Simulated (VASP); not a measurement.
Write the native input for VASP 6.6.1 that does the following.

```
Task                   : single point
Functional             : PBE
Potentials or basis    : VASP PAW PBE potentials, release 64 (C, O)
Cutoff                 : 520 eV
k mesh                 : 8 × 8 × 8
Occupations            : gaussian, width 0.01 eV
Spin                   : no spin polarisation
Dipole correction      : no
Further INCAR settings : ALGO = Normal; EDIFF = 1e-06; NBANDS = 25
```

The structure of CO2 lies in POSCAR:

```
CO2
1.0
   -1.9820894928      1.9820894928      2.9921390174
    1.9820894928     -1.9820894928      2.9921390174
    1.9820894928      1.9820894928     -2.9921390174
C O
2 4
Direct
    0.0000000000      0.0000000000      0.0000000000
    0.7500000000      0.2500000000      0.5000000000
    0.3750000000      0.2893442463      0.4143442463
    0.7106557537      0.1250000000      0.0856557537
    0.8750000000      0.9606557537      0.5856557537
    0.0393442463      0.6250000000      0.9143442463
```

These files were run (other wordings do the same):

INCAR

```
SYSTEM = CO2
ALGO = Normal ; EDIFF = 1E-6
ENCUT = 520 ; GGA = PE
ISIF = 2 ; ISMEAR = 0
LASPH = .TRUE. ; LCHARG = .FALSE.
LREAL = .FALSE. ; LWAVE = .FALSE.
NBANDS = 25 ; NELM = 80
PREC = Accurate ; SIGMA = 0.01
```

KPOINTS

```
k-points
0
G
  8 8 8
  0 0 0
```

Potentials or basis: VASP PAW PBE potentials, release 64 (C, O).

The run is started by

```console
$ cat potpaw_PBE.64/C/POTCAR potpaw_PBE.64/O/POTCAR > POTCAR
$ mpirun -np 1 vasp_std > vasp.out
```

Results of the run:

```json
{
 "Pressure": "1.4 GPa",
 "Largest force": "0.077 eV/Å",
 "Band gap on the k mesh": "7.64 eV (least direct gap 8.09 eV)"
}
```

Wall time 31 s on 1 thread of Intel(R) Xeon(R) 6975P-C (Granite Rapids), with other jobs on the host, peak memory 0.19 GiB.
